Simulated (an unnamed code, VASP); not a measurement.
**NaSnCl3: VASP beside the unnamed code**

```
Na Sn Cl
1.0
     5.52801    0.05528    0.00000
     0.05528    5.52801    0.00000
     0.00000    0.00000    5.52801
Na Sn Cl
1 1 3
Direct
  0.00000 0.00000 0.00000
  0.50000 0.50000 0.50000
  0.50000 0.50000 0.00000
  0.50000 0.00000 0.50000
  0.00000 0.50000 0.50000
```

Change from the starting cell: shear_xy strain +2.0%.

Alike in both runs: task single point; functional HSE06; k mesh 4 × 4 × 4; no spin polarisation.

```csv
,VASP,unnamed code
version,VASP 6.6.1,unnamed code
potentials or method,"VASP PAW PBE potentials, release 64 (Na_pv, Sn_d, Cl)","plane waves, PAW"
plane-wave cutoff (eV),520,420
occupations,"gaussian, width 0.01 eV",fixed
valence electrons in the cell,42,44
```

```tsv
	VASP	unnamed code	unnamed code less VASP
gap on the k mesh at the Fermi level (eV)	1.17	1.18	+0.010
pressure (GPa)	0.2	0.3	+0.04
traceless stress, the component that is largest in VASP (GPa)	-0.05	-0.05	0.000
```

VASP's potentials hold 42 valence electrons a cell and the unnamed code's 44, so a difference there can come from the potentials and not from the codes. The unnamed code's warnings: stress exchange threshold loose, stress scf threshold loose.
